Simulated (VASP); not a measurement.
# Ca in VASP: single point with PBEsol

Aim: the single point of Ca with PBEsol.

Everything below comes from runs of VASP 6.6.1. Logs are shortened: lines on timing, memory, paths and dates and some standing lists are left out, and cuts for length are marked.

**1. The cell of the first run**

The cell holds a slab with vacuum, 2 atoms: a = 3.483 Å, b = 3.483 Å, c = 16.686 Å, α = 90.00°, β = 90.00°, γ = 120.00°.

**2. Single point, PBEsol**

The input, INCAR:

```
SYSTEM = Ca
  PREC = Accurate
  ENCUT = 500
  EDIFF = 1E-6
  ISMEAR = -1
  SIGMA = 0.1
  LREAL = .FALSE.
  LASPH = .TRUE.
  NELM = 120
  ALGO = Normal
  ISIF = 2
  LWAVE = .FALSE.
  LCHARG = .FALSE.
  GGA = PS
  NBANDS = 17
  GGA_COMPAT = .FALSE.
```

The input, KPOINTS:

```
Automatic mesh
0
G
  8 8 2
  0 0 0
```

The input, POSCAR:

```
Ca
1.0
    3.4832870000      0.0000000000      0.0000000000
   -1.7416440000      3.0166150000      0.0000000000
    0.0000000000      0.0000000000     16.6860650000
Ca
2
Direct
    0.0000000000      0.0000000000      0.3273930000
    0.0000000000      0.0000000000      0.6726070000
```

Potentials or basis: VASP PAW PBE potentials, release 64 (Ca_sv).

Run with:

```sh
$ cat potpaw_PBE.64/Ca_sv/POTCAR > POTCAR
$ mpirun -np 1 vasp_std > vasp.out
```

OUTCAR:

```text
SYSTEM = Ca
   PREC = Accurate
   ENCUT = 500
   EDIFF = 1E-6
   ISMEAR = -1
   LREAL = .FALSE.
   LASPH = .TRUE.
   NELM = 120
   ISIF = 2
   GGA = PS

 ion  position               nearest neighbor table
   1  0.000  0.000  0.327-
   2  0.000  0.000  0.673-

  LATTYP: Found a hexagonal cell.
 ALAT       =     3.4832870000
 C/A-ratio  =     4.7903216129

  Lattice vectors:

 A1 = (   3.4832870000,   0.0000000000,   0.0000000000)
 A2 = (  -1.7416440000,   3.0166150000,   0.0000000000)
 A3 = (   0.0000000000,   0.0000000000,  16.6860650000)

Analysis of symmetry for initial positions (statically):
=====================================================================
 Subroutine PRICEL returns:
 Original cell was already a primitive cell.

 Routine SETGRP: Setting up the symmetry group for a
 hexagonal supercell.

 Subroutine GETGRP returns: Found 24 space group operations
 (whereof 24 operations were pure point group operations)
 out of a pool of 24 trial point group operations.

The static configuration has the point symmetry D_6h.

Analysis of symmetry for dynamics (positions and initial velocities):
=====================================================================
 Subroutine PRICEL returns:
 Original cell was already a primitive cell.

 Routine SETGRP: Setting up the symmetry group for a
 hexagonal supercell.

 Subroutine GETGRP returns: Found 24 space group operations
 (whereof 24 operations were pure point group operations)
 out of a pool of 24 trial point group operations.

The dynamic configuration has the point symmetry D_6h.

 Subroutine INISYM returns: Found 24 space group operations
 (whereof 24 operations are pure point group operations),
 and found     1 'primitive' translations

----------------------------------------------------------------------------------------

                                     Primitive cell

  volume of cell :     175.3328

  direct lattice vectors                    reciprocal lattice vectors
     3.483287000  0.000000000  0.000000000     0.287085158  0.165748743  0.000000000
    -1.741644000  3.016615000  0.000000000     0.000000000  0.331497390  0.000000000
     0.000000000  0.000000000 16.686065000     0.000000000  0.000000000  0.059930247

  length of vectors
     3.483287000  3.483287223 16.686065000     0.331497412  0.331497390  0.059930247

  position of ions in fractional coordinates (direct lattice)
     0.000000000  0.000000000  0.327393000
     0.000000000  0.000000000  0.672607000

  ion indices of the primitive-cell ions
   primitive index   ion index
                 1           1
                 2           2

----------------------------------------------------------------------------------------

 KPOINTS: Automatic mesh

Automatic generation of k-mesh.
 Grid dimensions read from file:
 generate k-points for:    8    8    2

 Generating k-lattice:

  Cartesian coordinates                     Fractional coordinates (reciprocal lattice)
     0.035885645  0.020718593  0.000000000     0.125000000  0.000000000  0.000000000
     0.000000000  0.041437174  0.000000000     0.000000000  0.125000000  0.000000000
     0.000000000  0.000000000  0.029965124     0.000000000  0.000000000  0.500000000

  Length of vectors
     0.041437176  0.041437174  0.029965124

  Shift w.r.t. Gamma in fractional coordinates (k-lattice)
     0.000000000  0.000000000  0.000000000

 Subroutine IBZKPT returns following result:
 ===========================================

 Found     20 irreducible k-points:

 Following reciprocal coordinates:
            Coordinates               Weight
  0.000000  0.000000  0.000000      1.000000
  0.125000  0.000000  0.000000      6.000000
  0.250000  0.000000  0.000000      6.000000
  0.375000  0.000000  0.000000      6.000000
  0.500000  0.000000  0.000000      3.000000
  0.125000  0.125000  0.000000      6.000000
[... 12 lines left out ...]
  0.250000  0.250000  0.500000      6.000000
  0.375000  0.250000  0.500000      6.000000
   k-points           NKPTS =     20   k-points in BZ     NKDIM =     20   number of bands    NBANDS=     17
   number of dos      NEDOS =    301   number of ions     NIONS =      2
   total plane-waves  NPLWV =  98784
   dimension x,y,z NGX =    28 NGY =   28 NGZ =  126
   dimension x,y,z NGXF=    56 NGYF=   56 NGZF=  252
   ions per type =               2
   NGX,Y,Z   is equivalent  to a cutoff of  13.36, 13.36, 12.55 a.u.
   NGXF,Y,Z  is equivalent  to a cutoff of  26.73, 26.73, 25.11 a.u.
 SYSTEM =  Ca
   PREC   = accura    normal or accurate (medium, high low for compatibility)
   ISTART =      0    job   : 0-new  1-cont  2-samecut
   ICHARG =      2    charge: 1-file 2-atom 10-const
   ISPIN  =      1    spin polarized calculation?
   LNONCOLLINEAR =      F non collinear calculations
   LSORBIT =      F    spin-orbit coupling
   LASPH  =      T    aspherical Exc in radial PAW
   ENCUT  =  500.0 eV  36.75 Ry    6.06 a.u.   6.35  6.35 30.42*2*pi/ulx,y,z
   NELM   =    120;   NELMIN=  2; NELMDL= -5     # of ELM steps
   EDIFF  = 0.1E-05   stopping-criterion for ELM
   LREAL  =      F    real-space projection
   EDIFFG = 0.1E-04   stopping-criterion for IOM
   NSW    =      0    number of steps for IOM
   IBRION =     -1    ionic relax: 0-MD 1-quasi-New 2-CG
   NFREE  =      0    steps in history (QN), initial steepest desc. (CG)
   ISIF   =      2    stress and relaxation
   ISYM   =      2    0-nonsym 1-usesym 2-fastsym
   POTIM  = 0.5000    time-step for ionic-motion
   TEBEG  =    0.0;   TEEND  =   0.0 temperature during run
   PSTRESS=    0.0 pullay stress
   NELECT =      20.0000    total number of electrons
   NUPDOWN=      -1.0000    fix difference up-down
   EMIN   =  10.00;   EMAX   =-10.00  energy-range for DOS
   EFERMI =   0.00;   METHOD = LEGACY
   ISMEAR =    -1;   SIGMA  =   0.10  broadening in eV -4-tet -1-fermi 0-gaus
   EFERMI_NEDOS =   21; number of points for ismear=-14 and -15
   IALGO  =     38    algorithm
   IMIX   =      4    mixing-type and parameters
     AMIX     =   0.40;   BMIX     =  1.00
     AMIX_MAG =   1.60;   BMIX_MAG =  1.00
  volume/ion in A,a.u.               =      87.67       591.60
  Fermi-wavevector in a.u.,A,eV,Ry     =   0.793957  1.500362  8.576680  0.630368
  Thomas-Fermi vector in A             =   1.899995
   LORBIT       =      0    0 simple, 1 ext, 2 COOP (PROOUT), +10 PAW based schemes
   GGA     = PS    functional components
   LHFCALC =     F    Hartree Fock is set to
   AEXX    =    0.0000 exact exchange contribution
   IVDW    =     0    specifies the selected vdW correction
   LEPSILON=     F    determine dielectric tensor
   LRPA    =     F    only Hartree local field effects (RPA)
 non-spin polarized calculation
  energy-cutoff  :      500.00
  volume of cell :      175.33
 maximum number of plane-waves:      4476
 NGX is ok and might be reduce to    28

 number of electron      20.0000001 magnetization

 Free energy of the ion-electron system (eV)
  ---------------------------------------------------
  ext. energy  EPLUGINS =         0.00000000
  ---------------------------------------------------
  free energy    TOTEN  =        -2.52570941 eV

  energy without entropy =       -2.45094316  energy(sigma->0) =       -2.48832629

 E-fermi :  -0.5497     XC(G=0):  -4.7683

 val. band max:       -0.5504141316   @ k =   0.2500   0.0000   0.0000
 cond. band min:      -0.5442089030   @ k =   0.2500   0.0000   0.5000
 fundamental gap:      0.0062052286
 Fermi energy:        -0.5497114844

 k-point     1 :       0.0000    0.0000    0.0000
  band No.  band energies     occupation
      1     -42.5219      2.00000
      2     -42.5219      2.00000
      3     -23.7061      2.00000
      4     -23.7057      2.00000
      5     -23.3805      2.00000
      6     -23.3805      2.00000
[... 9 lines left out ...]
     16       1.8707      0.00000
     17       1.8722      0.00000

 k-point     2 :       0.1250    0.0000    0.0000
  band No.  band energies     occupation
      1     -42.5158      2.00000
      2     -42.5158      2.00000
      3     -23.6989      2.00000
      4     -23.6986      2.00000
      5     -23.4311      2.00000
      6     -23.4311      2.00000
[... 9 lines left out ...]
     16       1.5472      0.00000
     17       2.1236      0.00000

 k-point     3 :       0.2500    0.0000    0.0000
  band No.  band energies     occupation
      1     -42.5013      2.00000
      2     -42.5013      2.00000
      3     -23.6817      2.00000
      4     -23.6814      2.00000
      5     -23.5512      2.00000
      6     -23.5511      2.00000
[... 9 lines left out ...]
     16       1.5080      0.00000
     17       2.6637      0.00000

 k-point     4 :       0.3750    0.0000    0.0000
  band No.  band energies     occupation
      1     -42.4866      2.00000
      2     -42.4866      2.00000
      3     -23.6685      2.00000
      4     -23.6685      2.00000
      5     -23.6643      2.00000
      6     -23.6641      2.00000
[... 9 lines left out ...]
     16       1.9009      0.00000
     17       2.8678      0.00000
[... 263 lines left out ...]
      1     -42.4806      2.00000
      2     -42.4806      2.00000
      3     -23.6899      2.00000
      4     -23.6899      2.00000
      5     -23.6571      2.00000
      6     -23.6569      2.00000
[... 9 lines left out ...]
     16       2.0260      0.00000
     17       2.2335      0.00000

 k-point    19 :       0.2500    0.2500    0.5000
  band No.  band energies     occupation
      1     -42.4806      2.00000
      2     -42.4806      2.00000
      3     -23.6571      2.00000
      4     -23.6569      2.00000
      5     -23.6530      2.00000
      6     -23.6530      2.00000
[... 9 lines left out ...]
     16       1.8862      0.00000
     17       1.9791      0.00000

 k-point    20 :       0.3750    0.2500    0.5000
  band No.  band energies     occupation
      1     -42.4763      2.00000
      2     -42.4763      2.00000
      3     -23.6553      2.00000
      4     -23.6552      2.00000
      5     -23.6521      2.00000
      6     -23.6519      2.00000
[... 9 lines left out ...]
     16       1.5472      0.00000
     17       1.8578      0.00000

------------------------ aborting loop because EDIFF is reached ----------------------------------------

  FORCE on cell =-STRESS in cart. coord.  units (eV):
  Direction    XX          YY          ZZ          XY          YZ          ZX
  --------------------------------------------------------------------------------------
  -------------------------------------------------------------------------------------
  Total        3.1401204      3.1401203     -0.9184478     -0.0000005      0.0000000     -0.0000000
  in kB       28.6941790     28.6941784     -8.3927058     -0.0000048      0.0000000     -0.0000000
  external PRESSURE =      16.3318838 kB  Pullay stress =       0.0000000 kB

 VOLUME and BASIS-vectors are now :
 -----------------------------------------------------------------------------
  energy-cutoff  :      500.00
  volume of cell :      175.33
      direct lattice vectors                 reciprocal lattice vectors
     3.483287000  0.000000000  0.000000000     0.287085158  0.165748743  0.000000000
    -1.741644000  3.016615000  0.000000000     0.000000000  0.331497390  0.000000000
     0.000000000  0.000000000 16.686065000     0.000000000  0.000000000  0.059930247

 POSITION                                       TOTAL-FORCE (eV/Angst)
 -----------------------------------------------------------------------------------
      0.00000      0.00000      5.46290        -0.000000      0.000000      0.155866
      0.00000      0.00000     11.22316         0.000000     -0.000000     -0.155866
 -----------------------------------------------------------------------------------
    total drift:                               -0.000000     -0.000000      0.000000

  FREE ENERGIE OF THE ION-ELECTRON SYSTEM (eV)
  ---------------------------------------------------
  free  energy   TOTEN  =        -2.5257094101 eV

  energy  without entropy=       -2.4509431614  energy(sigma->0) =       -2.48832629
```

Run time: 1.8 min. Hardware: 1 thread of Intel Xeon 8481C, shared host; peak memory 0.3 GiB.

Results:

| Item | Value |
| --- | --- |
| Free energy | -2.5257 eV |
| Largest force | 0.156 eV/Å |
| Band gap on the k mesh | zero (bands 10 and 11 overlap by 0.97 eV) |

Forces on the atoms (eV/Å):
```
Ca   0.000  0.000  0.156
Ca   0.000  0.000 -0.156
```

Caveat: there is no dipole correction, which matters where the two faces differ; the PAW data sets were made with another functional, which shifts forces and pressure a little.
